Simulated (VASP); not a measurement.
# In in VASP: notebook

In is run at these levels: PBE; tasks: single point.

Everything below comes from runs of VASP 6.6.1. Logs are shortened: lines on timing, memory, paths and dates and some standing lists are left out, and cuts for length are marked.

## Step 1: The cell of the first run

The cell holds a slab with vacuum, 6 atoms: a = 5.890 Å, b = 5.538 Å, c = 19.400 Å, α = 90.00°, β = 90.00°, γ = 90.00°.

## Step 2: Single point, PBE

File INCAR:

```
  PREC = Accurate
  ENCUT = 520
  EDIFF = 1E-7
  ISMEAR = -1
  SIGMA = 0.05
  LREAL = F
  LASPH = T
  NELM = 80
  ALGO = Normal
  ISIF = 2
  LWAVE = F
  LCHARG = F
  LDIPOL = T
  IDIPOL = 3
  DIPOL = 0.5 0.5 0.500
  GGA = PE
  NBANDS = 48
  KPAR = 2
```

File KPOINTS:

```
regular mesh
0
Gamma
  6 6 1
```

File POSCAR:

```
In
1.0
    5.8896467936      0.0000000000      0.0000000000
    0.0000000000      5.5377386214      0.0000000000
    0.0000000000      0.0000000000     19.4004000000
In
6
Direct
    0.3333333330      0.7500000000      0.4123629110
    0.6666666670      0.2500000000      0.4123629110
    0.8333333330      0.7500000000      0.5000000000
    0.1666666670      0.2500000000      0.5000000000
    0.3333333330      0.7500000000      0.5876370890
    0.6666666670      0.2500000000      0.5876370890
```

Potentials or basis: VASP PAW PBE potentials, release 64 (In_d).

Started as:

```sh
cat potpaw_PBE.64/In_d/POTCAR > POTCAR
mpirun -np 2 vasp_std > vasp.out
```

OUTCAR:

```text
PREC = Accurate
   ENCUT = 520
   EDIFF = 1E-7
   ISMEAR = -1
   LREAL = F
   LASPH = T
   NELM = 80
   ISIF = 2
   GGA = PE

 ion  position               nearest neighbor table
   1  0.333  0.750  0.412-   4 3.39   4 3.39   2 3.39   2 3.39   3 3.40   3 3.40   5 3.40
   2  0.667  0.250  0.412-   3 3.39   3 3.39   1 3.39   1 3.39   4 3.40   4 3.40   6 3.40
   3  0.833  0.750  0.500-   2 3.39   6 3.39   2 3.39   6 3.39   4 3.39   4 3.39   1 3.40   5 3.40
                             1 3.40   5 3.40
   4  0.167  0.250  0.500-   1 3.39   5 3.39   1 3.39   5 3.39   3 3.39   3 3.39   6 3.40   2 3.40
                             2 3.40   6 3.40
   5  0.333  0.750  0.588-   4 3.39   4 3.39   6 3.39   6 3.39   3 3.40   3 3.40   1 3.40
   6  0.667  0.250  0.588-   3 3.39   3 3.39   5 3.39   5 3.39   4 3.40   4 3.40   2 3.40

  LATTYP: Found a simple orthorhombic cell.
 ALAT       =     5.5377386214
 B/A-ratio  =     1.0635472702
 C/A-ratio  =     3.5033072751

  Lattice vectors:

 A1 = (   0.0000000000,  -5.5377386214,   0.0000000000)
 A2 = (   5.8896467936,   0.0000000000,   0.0000000000)
 A3 = (   0.0000000000,   0.0000000000,  19.4004000000)

Analysis of symmetry for initial positions (statically):
=====================================================================
 Subroutine PRICEL returns:
 Original cell was already a primitive cell.

 Routine SETGRP: Setting up the symmetry group for a
 simple orthorhombic supercell.

 Subroutine GETGRP returns: Found  8 space group operations
 (whereof  4 operations were pure point group operations)
 out of a pool of  8 trial point group operations.

The static configuration has the point symmetry C_2h.
 The point group associated with its full space group is D_2h.

Analysis of symmetry for dynamics (positions and initial velocities):
=====================================================================
 Subroutine PRICEL returns:
 Original cell was already a primitive cell.

 Routine SETGRP: Setting up the symmetry group for a
 simple orthorhombic supercell.

 Subroutine GETGRP returns: Found  8 space group operations
 (whereof  4 operations were pure point group operations)
 out of a pool of  8 trial point group operations.

The dynamic configuration has the point symmetry C_2h.
 The point group associated with its full space group is D_2h.

 Subroutine INISYM returns: Found  8 space group operations
 (whereof  4 operations are pure point group operations),
 and found     1 'primitive' translations

----------------------------------------------------------------------------------------

                                     Primitive cell

  volume of cell :     632.7503

  direct lattice vectors                    reciprocal lattice vectors
     5.889646794  0.000000000  0.000000000     0.169789469  0.000000000  0.000000000
     0.000000000  5.537738621  0.000000000     0.000000000  0.180579126  0.000000000
     0.000000000  0.000000000 19.400400000     0.000000000  0.000000000  0.051545329

  length of vectors
     5.889646794  5.537738621 19.400400000     0.169789469  0.180579126  0.051545329

  position of ions in fractional coordinates (direct lattice)
     0.333333333  0.750000000  0.412362911
     0.666666667  0.250000000  0.412362911
     0.833333333  0.750000000  0.500000000
     0.166666667  0.250000000  0.500000000
     0.333333333  0.750000000  0.587637089
     0.666666667  0.250000000  0.587637089

  ion indices of the primitive-cell ions
   primitive index   ion index
                 1           1
                 2           2
                 3           3
                 4           4
                 5           5
                 6           6

----------------------------------------------------------------------------------------

 KPOINTS: regular mesh

Automatic generation of k-mesh.
 Grid dimensions read from file:
 generate k-points for:    6    6    1

 Generating k-lattice:

  Cartesian coordinates                     Fractional coordinates (reciprocal lattice)
     0.028298245  0.000000000  0.000000000     0.166666667  0.000000000  0.000000000
     0.000000000  0.030096521  0.000000000     0.000000000  0.166666667  0.000000000
     0.000000000  0.000000000  0.051545329     0.000000000  0.000000000  1.000000000

  Length of vectors
     0.028298245  0.030096521  0.051545329

  Shift w.r.t. Gamma in fractional coordinates (k-lattice)
     0.000000000  0.000000000  0.000000000

 Subroutine IBZKPT returns following result:
 ===========================================

 Found     16 irreducible k-points:

 Following reciprocal coordinates:
            Coordinates               Weight
  0.000000  0.000000  0.000000      1.000000
  0.166667  0.000000  0.000000      2.000000
  0.333333  0.000000  0.000000      2.000000
  0.500000  0.000000  0.000000      1.000000
  0.000000  0.166667  0.000000      2.000000
  0.166667  0.166667  0.000000      4.000000
[... 8 lines left out ...]
  0.333333  0.500000  0.000000      2.000000
  0.500000  0.500000  0.000000      1.000000
   k-points           NKPTS =     16   k-points in BZ     NKDIM =     16   number of bands    NBANDS=     48
   number of dos      NEDOS =    301   number of ions     NIONS =      6
   total plane-waves  NPLWV = 290304
   dimension x,y,z NGX =    48 NGY =   42 NGZ =  144
   dimension x,y,z NGXF=    96 NGYF=   84 NGZF=  288
   ions per type =               6
   NGX,Y,Z   is equivalent  to a cutoff of  13.55, 12.61, 12.34 a.u.
   NGXF,Y,Z  is equivalent  to a cutoff of  27.10, 25.22, 24.68 a.u.
 SYSTEM =  unknown system
   PREC   = accura    normal or accurate (medium, high low for compatibility)
   ISTART =      0    job   : 0-new  1-cont  2-samecut
   ICHARG =      2    charge: 1-file 2-atom 10-const
   ISPIN  =      1    spin polarized calculation?
   LNONCOLLINEAR =      F non collinear calculations
   LSORBIT =      F    spin-orbit coupling
   LASPH  =      T    aspherical Exc in radial PAW
   ENCUT  =  520.0 eV  38.22 Ry    6.18 a.u.  10.95 10.30 36.07*2*pi/ulx,y,z
   NELM   =     80;   NELMIN=  2; NELMDL= -5     # of ELM steps
   EDIFF  = 0.1E-06   stopping-criterion for ELM
   LREAL  =      F    real-space projection
   EDIFFG = 0.1E-05   stopping-criterion for IOM
   NSW    =      0    number of steps for IOM
   IBRION =     -1    ionic relax: 0-MD 1-quasi-New 2-CG
   NFREE  =      0    steps in history (QN), initial steepest desc. (CG)
   ISIF   =      2    stress and relaxation
   ISYM   =      2    0-nonsym 1-usesym 2-fastsym
   POTIM  = 0.5000    time-step for ionic-motion
   TEBEG  =    0.0;   TEEND  =   0.0 temperature during run
   PSTRESS=    0.0 pullay stress
   NELECT =      78.0000    total number of electrons
   NUPDOWN=      -1.0000    fix difference up-down
   EMIN   =  10.00;   EMAX   =-10.00  energy-range for DOS
   EFERMI =   0.00;   METHOD = LEGACY
   ISMEAR =    -1;   SIGMA  =   0.05  broadening in eV -4-tet -1-fermi 0-gaus
   EFERMI_NEDOS =   21; number of points for ismear=-14 and -15
   IALGO  =     38    algorithm
   IMIX   =      4    mixing-type and parameters
     AMIX     =   0.40;   BMIX     =  1.00
     AMIX_MAG =   1.60;   BMIX_MAG =  1.00
  volume/ion in A,a.u.               =     105.46       711.67
  Fermi-wavevector in a.u.,A,eV,Ry     =   0.814759  1.539670  9.031975  0.663831
  Thomas-Fermi vector in A             =   1.924723
   LORBIT       =      0    0 simple, 1 ext, 2 COOP (PROOUT), +10 PAW based schemes
   GGA     = PE    functional components
   LHFCALC =     F    Hartree Fock is set to
   AEXX    =    0.0000 exact exchange contribution
   IVDW    =     0    specifies the selected vdW correction
   LEPSILON=     F    determine dielectric tensor
   LRPA    =     F    only Hartree local field effects (RPA)
 non-spin polarized calculation
  energy-cutoff  :      520.00
  volume of cell :      632.75
 maximum number of plane-waves:     17098
 NGX is ok and might be reduce to    48

 dipolmoment           0.000000      0.000000     -0.000000 electrons x Angstroem

 number of electron      78.0000009 magnetization

 dipolmoment           0.000000      0.000000      0.000000 electrons x Angstroem

 Free energy of the ion-electron system (eV)
  ---------------------------------------------------
  ext. energy  EPLUGINS =         0.00000000
  ---------------------------------------------------
  free energy    TOTEN  =       -13.73903451 eV

  energy without entropy =      -13.71477187  energy(sigma->0) =      -13.72690319

 E-fermi :  -1.0524     XC(G=0):  -3.5238

 val. band max:       -1.1041976951   @ k =   0.3333   0.3333   0.0000
 cond. band min:      -0.9806670865   @ k =   0.3333   0.0000   0.0000
 fundamental gap:      0.1235306086
 Fermi energy:        -1.0523828165

 k-point     1 :       0.0000    0.0000    0.0000
  band No.  band energies     occupation
      1     -15.6921      2.00000
      2     -15.6841      2.00000
      3     -15.6622      2.00000
      4     -15.6267      2.00000
      5     -15.6200      2.00000
      6     -15.6188      2.00000
[... 40 lines left out ...]
     47       1.8437      0.00000
     48       2.4929      0.00000

 k-point     2 :       0.1667    0.0000    0.0000
  band No.  band energies     occupation
      1     -15.6881      2.00000
      2     -15.6766      2.00000
      3     -15.6700      2.00000
      4     -15.6570      2.00000
      5     -15.6504      2.00000
      6     -15.6096      2.00000
[... 40 lines left out ...]
     47       2.2842      0.00000
     48       2.6117      0.00000

 k-point     3 :       0.3333    0.0000    0.0000
  band No.  band energies     occupation
      1     -15.7063      2.00000
      2     -15.6769      2.00000
      3     -15.6769      2.00000
      4     -15.6603      2.00000
      5     -15.6420      2.00000
      6     -15.6212      2.00000
[... 652 lines left out ...]
     47       3.4617      0.00000
     48       3.4617      0.00000

 k-point    16 :       0.5000    0.5000    0.0000
  band No.  band energies     occupation
      1     -15.6693      2.00000
      2     -15.6693      2.00000
      3     -15.6562      2.00000
      4     -15.6562      2.00000
      5     -15.6445      2.00000
      6     -15.6445      2.00000
[... 40 lines left out ...]
     47       3.3645      0.00000
     48       3.3645      0.00000

------------------------ aborting loop because EDIFF is reached ----------------------------------------

 vacuum level on the upper side and lower side of the slab       (xc-potential included)        -0.079        -0.079

  FORCE on cell =-STRESS in cart. coord.  units (eV):
  Direction    XX          YY          ZZ          XY          YZ          ZX
  --------------------------------------------------------------------------------------
  -------------------------------------------------------------------------------------
  Total       -4.7431724     -3.7978235     -0.2175553      0.0000000      0.0000000      0.0000000
  in kB      -12.0101134     -9.6164099     -0.5508683      0.0000000      0.0000000      0.0000000
  external PRESSURE =      -7.3924639 kB  Pullay stress =       0.0000000 kB

 VOLUME and BASIS-vectors are now :
 -----------------------------------------------------------------------------
  energy-cutoff  :      520.00
  volume of cell :      632.75
      direct lattice vectors                 reciprocal lattice vectors
     5.889646794  0.000000000  0.000000000     0.169789469  0.000000000  0.000000000
     0.000000000  5.537738621  0.000000000     0.000000000  0.180579126  0.000000000
     0.000000000  0.000000000 19.400400000     0.000000000  0.000000000  0.051545329

 POSITION                                       TOTAL-FORCE (eV/Angst)
 -----------------------------------------------------------------------------------
      1.96322      4.15330      8.00001         0.142980     -0.000000      0.020380
      3.92643      1.38443      8.00001        -0.142980      0.000000      0.020380
      4.90804      4.15330      9.70020        -0.032559      0.000000     -0.000000
      0.98161      1.38443      9.70020         0.032559     -0.000000     -0.000000
      1.96322      4.15330     11.40039         0.142980      0.000000     -0.020380
      3.92643      1.38443     11.40039        -0.142980      0.000000     -0.020380
 -----------------------------------------------------------------------------------
    total drift:                                0.000000      0.000000     -0.000000

  FREE ENERGIE OF THE ION-ELECTRON SYSTEM (eV)
  ---------------------------------------------------
  free  energy   TOTEN  =       -13.7390345063 eV

  energy  without entropy=      -13.7147718681  energy(sigma->0) =      -13.72690319

 vacuum level on the upper side and lower side of the slab         2.807         2.807
```

It took 7.1 min on 2 MPI ranks of AMD EPYC 7R32 (Zen 2), shared host; peak memory 0.75 GiB.

What came out:

```yaml
Free_energy: -13.7390 eV
Largest_force: 0.144 eV/Å
Band_gap_on_the_k_mesh: zero (bands 39 and 40 overlap by 0.82 eV)
```

Forces in eV/Å, atoms in the order of the input:
```
In   0.143  0.000  0.020
In  -0.143  0.000  0.020
In  -0.033  0.000  0.000
In   0.033  0.000  0.000
In   0.143  0.000 -0.020
In  -0.143  0.000 -0.020
```

Caveat: spin-orbit coupling is left out, which moves the levels of the heavy elements.

## Step 3: Single point, PBE

File INCAR:

```
SYSTEM = In
PREC     = Accurate       ! precision mode
ENCUT    = 520            ! plane-wave cutoff, eV
EDIFF    = 1E-6           ! SCF threshold, eV
ISMEAR   = -1             ! smearing method
SIGMA    = 0.05           ! smearing width, eV
LREAL    = .FALSE.        ! projectors in reciprocal space
LASPH    = .TRUE.         ! aspherical terms in the spheres
NELM     = 80             ! most SCF steps
ALGO     = Normal         ! electronic algorithm
ISIF     = 2              ! what is computed and relaxed
LWAVE    = .FALSE.        ! write WAVECAR
LCHARG   = .FALSE.        ! write CHGCAR
LDIPOL   = .TRUE.       
IDIPOL   = 3            
DIPOL    = 0.5 0.5 0.500
GGA      = PE             ! functional
NBANDS   = 48             ! bands
KPAR     = 2
```

File KPOINTS:

```
regular mesh
0
G
  6 6 1
  0 0 0
```

POSCAR is that of step 2.

Potentials or basis: VASP PAW PBE potentials, release 64 (In_d).

Started as:

```sh
cat potpaw_PBE.64/In_d/POTCAR > POTCAR
mpirun -np 2 vasp_std > vasp.out
```

It took 5.9 min on 2 MPI ranks of AMD EPYC 7R32 (Zen 2), shared host; peak memory 0.74 GiB.

Results (log left out):

```yaml
Free_energy: -13.7390 eV
Largest_force: 0.144 eV/Å
Band_gap_on_the_k_mesh: zero (bands 39 and 40 overlap by 0.82 eV)
```

Forces in eV/Å, atoms in the order of the input:
```
In   0.143  0.000  0.020
In  -0.143  0.000  0.020
In  -0.033  0.000  0.000
In   0.033  0.000  0.000
In   0.143  0.000 -0.020
In  -0.143  0.000 -0.020
```

Levels at points of the mesh, in eV from the Fermi level:
| k point | band 35 | band 36 | band 37 | band 38 | band 39 | band 40 | band 41 | band 42 | band 43 | band 44 |
| --- | --- | --- | --- | --- | --- | --- | --- | --- | --- | --- |
| (0.00, 0.00, 0.00) | -3.24 | -2.35 | -2.06 | -1.24 | 0.36 | 0.51 | 1.34 | 1.50 | 1.51 | 1.57 |
| (0.50, 0.00, 0.00) | -2.68 | -2.45 | -0.90 | -0.76 | -0.65 | 0.45 | 0.51 | 0.87 | 1.50 | 2.37 |
| (0.00, 0.50, 0.00) | -2.89 | -2.89 | -1.56 | -1.56 | 0.21 | 0.21 | 0.75 | 0.75 | 1.72 | 1.72 |
| (0.50, 0.50, 0.00) | -3.95 | -3.95 | -1.26 | -1.26 | -0.16 | -0.16 | 1.94 | 1.94 | 3.31 | 3.31 |

Caveat: spin-orbit coupling is left out, which moves the levels of the heavy elements.

The gap in the log of VASP goes by the Fermi energy; the results here count the filled bands.